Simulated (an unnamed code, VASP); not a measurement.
# Two plane-wave programs on Cr

POSCAR

```
Cr
1.0
    0.0000000000      2.5885724477      2.5885724477
    2.5885724477      0.0000000000      2.5885724477
    2.5885724477      2.5885724477      0.0000000000
Cr
2
Direct
    1.0000000000      0.0000000000      0.0000000000
    0.5000000000      0.5000000000      0.5000000000
```

The input INCAR.step1:

```
PREC     = Accurate       # precision mode
ENCUT    = 550            # plane-wave cutoff, eV
ISMEAR   = -1             # smearing method
SIGMA    = 0.05           # smearing width, eV
LREAL    = False          # projectors in reciprocal space
LASPH    = True           # aspherical terms in the spheres
NELM     = 200            # most SCF steps
ISPIN    = 2              # spin polarisation
MAGMOM   = 3.171 -3.171   # initial moments
LMAXMIX  = 4              # l up to which the mixer works
NBANDS   = 23             # bands
GGA      = PE             # functional
ALGO     = Normal         # electronic algorithm
EDIFF    = 1E-5           # SCF threshold, eV
LWAVE    = True           # write WAVECAR
LCHARG   = False          # write CHGCAR
GGA_COMPAT= False
```

Contents of INCAR.step2:

```
PREC     = Accurate       # precision mode
ENCUT    = 550            # plane-wave cutoff, eV
EDIFF    = 1E-6           # SCF threshold, eV
ISMEAR   = -1             # smearing method
SIGMA    = 0.05           # smearing width, eV
LREAL    = False          # projectors in reciprocal space
LASPH    = True           # aspherical terms in the spheres
NELM     = 200            # most SCF steps
ALGO     = Normal         # electronic algorithm
ISIF     = 2              # what is computed and relaxed
LWAVE    = False          # write WAVECAR
LCHARG   = False          # write CHGCAR
ISPIN    = 2              # spin polarisation
MAGMOM   = 3.171 -3.171   # initial moments
LORBIT   = 11             # projections on sites
LMAXMIX  = 4              # l up to which the mixer works
METAGGA  = R2SCAN         # meta-GGA
LMIXTAU  = True         
NBANDS   = 23             # bands
ISTART   = 1            
GGA_COMPAT= False
```

KPOINTS

```
regular mesh
0
Gamma
  12 12 12
```

Input for the unnamed code:

```yaml
crystal:
  lattice:
    - [0.0, 2.5885724477, 2.5885724477]
    - [2.5885724477, 0.0, 2.5885724477]
    - [2.5885724477, 2.5885724477, 0.0]
  atoms:
    - { symbol: Cr, position: [1.0, 0.0, 0.0], spin: 3.171 }
    - { symbol: Cr, position: [0.5, 0.5, 0.5], spin: -3.171 }
hamiltonian:
  xc: r2scan
  pseudopotentials:
    kind: paw
    paw:
      Cr: "pseudopotentials/Cr.paw"
basis:
  ecutwfc: 500
  fft_grid_basis: typed
kpoints:
  mp_grid: { grid: [12, 12, 12], shift: [0, 0, 0] }
magnetization:
  spin_polarized: true
scf:
  occupations: { method: fermi_dirac, width: 0.05 }
  lower_state_search: "off"
output:
  stress: true
  write_density: true
  write_potential: true
  elf: true
  volumetric_format: npy
```

Alike in both runs: task single point; functional r2SCAN; k mesh 12 × 12 × 12; occupations fermi-dirac, width 0.05 eV; collinear spin.

|  | VASP | unnamed code |
| --- | --- | --- |
| version | VASP 6.6.1 | unnamed code |
| potentials or method | VASP PAW PBE potentials, release 64 (Cr_pv) | plane waves (500 eV) with PAW, scalar-relativistic |
| plane-wave cutoff (eV) | 550 | 500 |
| valence electrons in the cell | 24 | 28 |

|  | VASP | unnamed code | unnamed code less VASP |
| --- | --- | --- | --- |
| pressure (GPa) | -3.6 | -3.8 | -0.17 |
| net moment per atom (μB) | 0.00 | 0.00 | 0.000 |
| size of the moment on the site where the two differ most (μB) | 3.56 | 3.35 | -0.210 |

VASP's potentials were made for PBE, not for r2SCAN. Site moments also hang on the region over which each program counts them. VASP's potentials hold 24 valence electrons a cell and the unnamed code's 28, so a difference there can come from the potentials and not from the codes. The unnamed code's warnings: stability check not made.

How long it took:

- unnamed code: 29 s of wall time on 1 thread of an Intel Xeon Platinum 8259CL (Skylake/Cascade Lake), started by `dft run input.yaml --threads 1 --pin off --max-ram 3584MiB --backend cpu --events-out ev --progress --plain --runs-dir out`.

Each time is that of a single run on a host shared with other jobs, which can slow it. A run may also have computed things that aren't shown. The unnamed code was a development build.
